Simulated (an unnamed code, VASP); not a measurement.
# Two plane-wave programs on TiO2

File INCAR:

```
PREC = Accurate
ENCUT = 520
EDIFF = 1E-6
ISMEAR = 0
SIGMA = 0.05
LREAL = False
LASPH = True
NELM = 150
ALGO = Normal
ISIF = 2
LWAVE = False
LCHARG = False
LMAXMIX = 4
LDAU = True
LDAUTYPE = 2
LDAUL = 2 -1
LDAUU = 4 0
LDAUJ = 0 0
LDAUPRINT = 1
GGA = PE
NBANDS = 33
```

File KPOINTS:

```
Automatic mesh
0
Gamma
  8 8 8
```

Contents of POSCAR:

```
TiO2
1.0
   -1.7961012887      1.7961012887      5.5219338020
    1.7961012887     -1.7961012887      5.5219338020
    1.7961012887      1.7961012887     -5.5219338020
Ti O
2 4
Direct
    0.0000000000      0.0000000000      0.0000000000
    0.7500000000      0.2500000000      0.5000000000
    0.1950026379      0.1950026379      0.0000000000
    0.9450026379      0.4450026379      0.5000000000
    0.5549973621      0.0549973621      0.5000000000
    0.8049973621      0.8049973621      0.0000000000
```

Input for the unnamed code:

```yaml
crystal:
  lattice:
    - [-1.7961012887, 1.7961012887, 5.521933802]
    - [1.7961012887, -1.7961012887, 5.521933802]
    - [1.7961012887, 1.7961012887, -5.521933802]
  atoms:
    - { symbol: Ti, position: [0.0, 0.0, 0.0] }
    - { symbol: Ti, position: [0.75, 0.25, 0.5] }
    - { symbol: O, position: [0.1950026379, 0.1950026379, 0.0] }
    - { symbol: O, position: [0.9450026379, 0.4450026379, 0.5] }
    - { symbol: O, position: [0.5549973621, 0.0549973621, 0.5] }
    - { symbol: O, position: [0.8049973621, 0.8049973621, 0.0] }
basis:
  ecutwfc: 520.0
kpoints:
  mp_grid: { grid: [8, 8, 8] }
hamiltonian:
  xc: pbe
  pseudopotentials: { kind: paw, paw: { folder: soft_1 } }
  hubbard: { sites: [{ species: Ti, l: d, u_eff: 4.0 }] }
scf:
  occupations: { method: gaussian, width: 0.05 }
output:
  forces: true
  stress: true
  eigenvalues: true
```

Alike in both runs: task single point; functional PBE; k mesh 8 × 8 × 8; occupations gaussian, width 0.05 eV; no spin polarisation; Hubbard terms Ti d U = 4.0 eV.

|  | VASP | unnamed code |
| --- | --- | --- |
| version | VASP 6.6.1 | unnamed code |
| potentials or method | VASP PAW PBE potentials, release 64 (Ti_sv, O) | scalar-relativistic, plane waves, PAW |
| plane-wave cutoff (eV) | 520 | 520 |
| valence electrons in the cell | 48 | 48 |

The unnamed code gave:

```
gap on the k mesh at the Fermi level (eV)                     : 2.98
least direct gap on the mesh (eV)                             : 3.32
pressure (GPa)                                                : 4.8
traceless stress, the component that is largest in VASP (GPa) : -12.18
rms of the force components (eV/Å)                            : 0.045
```

Task: What did VASP give for the same quantities?

Result: gap on the k mesh at the Fermi level (eV): 3.07; least direct gap on the mesh (eV): 3.32; pressure (GPa): 9.5; traceless stress, the component that is largest in VASP (GPa): -14.32; rms of the force components (eV/Å): 0.068.

The programs project onto different local orbitals, so the same U acts differently, and such runs can settle in different states. Atom by atom the forces differ by 0.022 eV/Å (rms over components).

How long it took:

|  | unnamed code | VASP |
| --- | --- | --- |
| wall time | 9.6 s | not given |
| run on | 2 threads | 1 core |
| processor | Arm Neoverse V1 | AMD EPYC 7R13 |
| launch command | `dft run input.yaml --threads 2 --pin off --max-ram 4096MiB --backend cpu --events-out ev --progress --plain --runs-dir out` | `mpirun -np 1 vasp_std > vasp.out` |

Each run was timed once on a host shared with other jobs, which can slow it. A run may also have computed things that aren't shown. The unnamed code was a development build.
